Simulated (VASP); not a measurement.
Here is a VASP 6.6.1 calculation.

File INCAR:

```
PREC = Accurate ; ENCUT = 520
EDIFF = 1E-7 ; ISMEAR = -1
SIGMA = 0.05 ; LREAL = F
LASPH = T ; NELM = 80
ALGO = Normal ; ISIF = 2
LWAVE = F ; LCHARG = F
GGA = PE ; NBANDS = 22
```

Contents of KPOINTS:

```
Automatic mesh
0
Gamma
  8 8 8
```

File POSCAR:

```
LaPd2
1.0
   -2.0239127400      2.0239127400      4.4717310000
    2.0239127400     -2.0239127400      4.4717310000
    2.0239127400      2.0239127400     -4.4717310000
La Pd
1 2
Direct
    0.0000000000      0.0000000000      0.0000000000
    0.2500000000      0.7500000000      0.5000000000
    0.7500000000      0.2500000000      0.5000000000
```

Potentials or basis: VASP PAW PBE potentials, release 64 (La, Pd).

Launch:

```bash
$ cat potpaw_PBE.64/La/POTCAR potpaw_PBE.64/Pd/POTCAR > POTCAR
$ mpirun -np 1 vasp_std > vasp.out
```

Estimate the pressure.

-1.8 GPa.

Estimate the band gap on the k mesh.

zero (an odd number of electrons rules out a gap without spin polarisation).

Stress tensor (GPa, compression positive):
```
-1.94  0.00  0.00
 0.00 -1.94  0.00
 0.00  0.00 -1.59
```

Caveat: spin-orbit coupling is left out, which moves the levels of the heavy elements.

Cost: the PBE single point behind this (3 atoms in its input) needed 3.3 min of wall time on one MPI rank of Intel Xeon Platinum 8488C (Sapphire Rapids). The host was shared with other jobs, which can slow a run.
